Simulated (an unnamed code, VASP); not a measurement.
# One calculation of Si2Sn, two programs

```
CELL_PARAMETERS angstrom
0.00000 3.00611 3.00611
3.00611 0.00000 3.00611
3.00611 3.00611 0.00000
ATOMIC_POSITIONS crystal
Si 0.25000 0.25000 0.25000
Si 0.75000 0.75000 0.75000
Sn 0.00000 0.00000 0.00000
```

Alike in both runs: task relaxation of cell and atoms; functional r2SCAN; k mesh 6 × 6 × 6; occupations gaussian, width 0.1 eV; no spin polarisation.

|  | VASP | unnamed code |
| --- | --- | --- |
| version | VASP 6.6.1 | unnamed code |
| potentials or method | VASP PAW PBE potentials, release 64 (Si, Sn_d), cutoff 600 eV | scalar-relativistic, plane waves, PAW |
| valence electrons in the cell | 22 | 22 |

The unnamed code gave:

```
gap on the k mesh at the Fermi level, each at its own relaxed structure (eV) : none
relaxed volume (Å³/atom)                                                     : 23.14
relaxed length of the cell vector where the two differ most in proportion (Å)              : 4.613
```

Q: Estimate VASP's values.

A: gap on the k mesh at the Fermi level, each at its own relaxed structure (eV): none; relaxed volume (Å³/atom): 23.28; relaxed length of the cell vector where the two differ most in proportion (Å): 4.622.

VASP's potentials were made for PBE, not for r2SCAN. A gap of «none» marks a metal or a gap that the smearing closes.

Noted on VASP's run: the volume moved by over 15 %.

Cost of the runs:

|  | VASP | unnamed code |
| --- | --- | --- |
| wall time | not given | 33 s |
| run on | 1 core | 1 thread |
| processor | Intel Xeon 8259CL | Arm Neoverse N1 |
| launch command | `mpirun -np 1 vasp_std > vasp.out` | `dft run input.yaml --threads 1 --pin off --max-ram 2560MiB --backend cpu --events-out ev --progress --plain --runs-dir out` |

Each time is that of a single run on a host shared with other jobs, which can slow it. The unnamed code's time covers its whole relaxation, of 5 steps. The unnamed code was a development build. These times show the scale of the cost.
